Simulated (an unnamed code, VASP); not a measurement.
## CsI in VASP and in the unnamed code

```
Cs I
1.0
     0.00000    3.16558    3.16558
     3.16558    0.00000    3.16558
     3.16558    3.16558    0.00000
Cs I
1 1
Direct
  0.00000 0.00000 0.00000
  0.50000 0.50000 0.50000
```

Alike in both runs: task single point; functional PBEsol; k mesh 6 × 6 × 6; occupations gaussian, width 0.02 eV; no spin polarisation.

```csv
,VASP,unnamed code
version,VASP 6.6.1,unnamed code
potentials or method,"VASP PAW PBE potentials, release 64 (Cs_sv, I), cutoff 500 eV","scalar-relativistic, plane waves, PAW"
valence electrons in the cell,16,26
```

```tsv
	VASP	unnamed code	unnamed code less VASP
gap on the k mesh at the Fermi level (eV)	1.92	1.95	+0.025
least direct gap on the mesh (eV)	1.92	1.95	+0.025
pressure (GPa)	25.3	25.0	-0.34
```

VASP's potentials were made for PBE, not for PBEsol. VASP's potentials hold 16 valence electrons a cell and the unnamed code's 26, so a difference there can come from the potentials and not from the codes.

Neither program's run includes spin-orbit coupling.
